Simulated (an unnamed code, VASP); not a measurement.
**One calculation of C, two programs**

The input POSCAR:

```
C
1.0
    0.0000000000      2.0018995919      1.4153430115
    2.0018995919      0.0000000000      1.4153430115
    2.0018995919      2.0018995919      0.0000000000
C
2
Direct
    0.5000000000      0.5000000000      0.5000000000
    0.7500000000      0.7500000000      0.7500000000
```

File INCAR.step1:

```
SYSTEM = C
  ALGO = Normal
  EDIFF = 1E-5
  ENCUT = 1430
  GGA = PE
  GGA_COMPAT = .FALSE.
  ISMEAR = 0
  LASPH = .TRUE.
  LCHARG = .FALSE.
  LREAL = .FALSE.
  LWAVE = .TRUE.
  NBANDS = 11
  NELM = 120
  PREC = Accurate
  SIGMA = 0.05
```

The input INCAR.step2:

```
SYSTEM = C
  ALGO = Normal
  EDIFF = 1E-6
  ENCUT = 1430
  GGA_COMPAT = .FALSE.
  ISIF = 2
  ISMEAR = 0
  ISTART = 1
  LASPH = .TRUE.
  LCHARG = .TRUE.
  LELF = .TRUE.
  LMIXTAU = .TRUE.
  LREAL = .FALSE.
  LVHAR = .TRUE.
  LWAVE = .FALSE.
  METAGGA = R2SCAN
  NBANDS = 11
  NELM = 120
  PREC = Accurate
  SIGMA = 0.05
```

File KPOINTS:

```
k-points
0
G
  12 12 12
  0 0 0
```

Input for the unnamed code:

```yaml
crystal:
  lattice:
    - [0.0, 2.0018995919, 1.4153430115]
    - [2.0018995919, 0.0, 1.4153430115]
    - [2.0018995919, 2.0018995919, 0.0]
  atoms:
    - { symbol: C, position: [0.5, 0.5, 0.5] }
    - { symbol: C, position: [0.75, 0.75, 0.75] }
basis:
  ecutwfc: 500
kpoints:
  mp_grid: { grid: [12, 12, 12] }
hamiltonian:
  xc: r2scan
scf:
  occupations: { method: gaussian, width: 0.05 }
output:
  forces: true
  stress: true
  eigenvalues: true
```

Alike in both runs: task single point; functional r2SCAN; k mesh 12 × 12 × 12; occupations gaussian, width 0.05 eV; no spin polarisation.

```csv
,VASP,unnamed code
version,VASP 6.6.1,unnamed code
potentials or method,"VASP PAW PBE potentials, release 64 (C_h)","scalar-relativistic, plane waves, PAW"
plane-wave cutoff (eV),1430,500
valence electrons in the cell,8,8
```

The unnamed code gave:

```
gap on the k mesh at the Fermi level (eV)                     : none
pressure (GPa)                                                : -0.4
traceless stress, the component that is largest in VASP (GPa) : 130.99
```

Q: Which values does VASP return?

A: gap on the k mesh at the Fermi level (eV): none; pressure (GPa): -0.9; traceless stress, the component that is largest in VASP (GPa): 131.30.

VASP's potentials were made for PBE, not for r2SCAN. A gap of «none» marks a metal or a gap that the smearing closes.

Time and hardware:

- unnamed code: 5.6 s of wall time on 1 thread of an Intel Xeon at 2.5 GHz (Skylake/Cascade Lake), started by `dft run input.yaml --threads 1 --pin off --max-ram 2560MiB --backend cpu --events-out ev --progress --plain --runs-dir out`.

Each run was timed once on a shared host, so it is rough. A run may also have computed things that aren't shown. The unnamed code was a development build. These times show the scale of the cost.
